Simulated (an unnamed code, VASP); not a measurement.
# AlN: VASP beside the unnamed code

File INCAR:

```
PREC = Accurate
ENCUT = 520
EDIFF = 1E-6
ISMEAR = 0
SIGMA = 0.05
LREAL = False
LASPH = True
NELM = 120
ALGO = Normal
ISIF = 2
LWAVE = False
LCHARG = True
LDIPOL = True
IDIPOL = 3
DIPOL = 0.5 0.5 0.372
GGA = PE
IVDW = 12
LELF = True
LVHAR = True
LVACPOTAV = True
NBANDS = 16
GGA_COMPAT = False
NELMDL = -8
```

The input KPOINTS:

```
Automatic mesh
0
Gamma
  9 9 1
```

The input POSCAR:

```
AlN
1.0
    3.1210849907      0.0000000000      0.0000000000
   -1.5605424954      2.7029388893      0.0000000000
    0.0000000000      0.0000000000     17.5000000000
Al N
2 2
Direct
    0.3333333333      0.6666666667      0.2571428571
    0.8888888889      0.1111111111      0.4868571429
    0.6666666667      0.3333333333      0.2571428571
    0.5555555556      0.4444444444      0.4868571429
```

Input for the unnamed code:

```yaml
crystal:
  lattice:
    - [3.1210849907, 0.0, 0.0]
    - [-1.5605424954, 2.7029388893, 0.0]
    - [0.0, 0.0, 17.5]
  atoms:
    - { symbol: Al, position: [0.3333333333, 0.6666666667, 0.2571428571] }
    - { symbol: "N", position: [0.6666666667, 0.3333333333, 0.2571428571] }
    - { symbol: Al, position: [0.8888888889, 0.1111111111, 0.4868571429] }
    - { symbol: "N", position: [0.5555555556, 0.4444444444, 0.4868571429] }
basis:
  ecutwfc: 420
kpoints:
  mp_grid: { grid: [9, 9, 1] }
hamiltonian:
  xc: pbe
  pseudopotentials: { kind: paw, paw: { folder: soft_1 } }
  dispersion: d3bj
scf:
  occupations: { method: gaussian, width: 0.05 }
output:
  forces: true
  eigenvalues: true
efield:
  axis: 3
  dipole_correction: true
  ramp_width: 0.04
```

Alike in both runs: task single point; functional PBE; dispersion D3(BJ); k mesh 9 × 9 × 1; occupations gaussian, width 0.05 eV; no spin polarisation.

|  | VASP | unnamed code |
| --- | --- | --- |
| version | VASP 6.6.1 | unnamed code |
| potentials or method | VASP PAW PBE potentials, release 64 (Al, N), cutoff 520 eV | scalar-relativistic, plane waves, PAW |
| valence electrons in the cell | 16 | 16 |

The unnamed code gave:

| Property | Result |
| --- | --- |
| gap on the k mesh at the Fermi level (eV) | 2.40 |
| least direct gap on the mesh (eV) | 3.23 |
| rms of the force components (eV/Å) | 0.041 |

Which values does VASP return?

gap on the k mesh at the Fermi level (eV): 2.40; least direct gap on the mesh (eV): 3.23; rms of the force components (eV/Å): 0.042.

Time and hardware:

- unnamed code: 6.7 s of wall time on 1 thread of an Intel Xeon Platinum 8259CL (Skylake/Cascade Lake), started by `dft run input.yaml --threads 1 --pin off --max-ram 3072MiB --backend cpu --events-out ev --progress --plain --runs-dir out`.

Each run was timed once on a host shared with other jobs, which can slow it. A run may also have computed things that aren't shown. The unnamed code was a development build. These times show the scale of the cost.
